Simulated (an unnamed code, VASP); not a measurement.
## Cd: VASP beside the unnamed code

```
Cd
1.0
    -1.74173    1.74173    1.74173
     1.74173   -1.74173    1.74173
     1.74173    1.74173   -1.74173
Cd
1
Direct
  0.00000 0.00000 0.00000
```

Alike in both runs: task single point; functional LDA; k mesh 14 × 14 × 14; occupations fermi-dirac, width 0.1 eV; no spin polarisation.

|  | VASP | unnamed code |
| --- | --- | --- |
| version | VASP 6.6.1 | unnamed code |
| potentials or method | VASP PAW LDA potentials, release 64 (Cd), cutoff 520 eV | plane waves (420 eV) with PAW, scalar-relativistic |
| valence electrons in the cell | 12 | 20 |

```tsv
	VASP	unnamed code	unnamed code less VASP
pressure (GPa)	-1.9	-2.3	-0.44
```

LDA's correlation is that of Perdew and Zunger in VASP and of Perdew and Wang (1992) in the unnamed code. VASP's potentials hold 12 valence electrons a cell and the unnamed code's 20, so a difference there can come from the potentials and not from the codes.

Time and hardware:

|  | VASP | unnamed code |
| --- | --- | --- |
| wall time | not given | 1.3 s |
| run on | 1 core | 2 threads |
| processor | Intel Xeon 6975P-C (Granite Rapids) | AMD EPYC 7R13 (Zen 3) |
| launch command | `mpirun -np 1 vasp_std > vasp.out` | not recorded |

Each time is that of a single run on a shared host, so it is rough. A time includes anything else that the run computed. The unnamed code was a development build.
